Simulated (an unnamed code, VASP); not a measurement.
Two plane-wave programs on K2CaInC6N6

```
K Ca In C N
1.0
     0.00000    5.93973    5.93973
     5.93973    0.00000    5.93973
     5.93973    5.93973    0.00000
K Ca In C N
2 1 1 6 6
Direct
  0.25000 0.25000 0.25000
  0.75000 0.75000 0.75000
  0.00000 0.00000 0.00000
  0.50000 0.50000 0.50000
  0.78507 0.21493 0.21493
  0.21493 0.78507 0.21493
  0.21493 0.21493 0.78507
  0.21493 0.78507 0.78507
  0.78507 0.21493 0.78507
  0.78507 0.78507 0.21493
  0.68597 0.31403 0.31403
  0.31403 0.68597 0.31403
  0.31403 0.31403 0.68597
  0.31403 0.68597 0.68597
  0.68597 0.31403 0.68597
  0.68597 0.68597 0.31403
```

Alike in both runs: functional PBE; k mesh 6 × 6 × 6; occupations gaussian, width 0.1 eV; no spin polarisation.

The unnamed code relaxed the structure, and its values are those at the end. VASP's run is a single point on that final structure, the one shown.

```csv
,VASP,unnamed code
version,VASP 6.6.1,unnamed code
potentials or method,"VASP PAW PBE potentials, release 64 (K_sv, Ca_sv, In_d, C, N)","scalar-relativistic, plane waves, PAW"
plane-wave cutoff (eV),520,420
valence electrons in the cell,95,95
```

|  | VASP | unnamed code | unnamed code less VASP |
| --- | --- | --- | --- |
| gap on the k mesh at the Fermi level (eV) | none | none | - |
| pressure (GPa) | 0.3 | 0.0 | -0.29 |
| rms of the force components (eV/Å) | 0.177 | 0.001 | -0.1761 |

A gap of «none» marks a metal or a gap that the smearing closes. One of these differences is far larger than is usual between the two programs; its cause wasn't traced.

Noted on VASP's run: the standard files for N, O and F lose accuracy on very short bonds.

Time and hardware:

|  | unnamed code | VASP |
| --- | --- | --- |
| wall time | 67 s | not given |
| run on | 1 thread | 1 core |
| processor | AMD EPYC 7R13 (Zen 3) | AMD EPYC 7571 |
| launch command | `dft run input.yaml --threads 1 --pin off --max-ram 2560MiB --backend cpu --events-out ev --progress --plain --runs-dir out` | `mpirun -np 1 vasp_std > vasp.out` |

Each time is that of a single run on a host shared with other jobs, which can slow it. The unnamed code's time covers its whole relaxation, of 3 steps. The unnamed code was a development build.
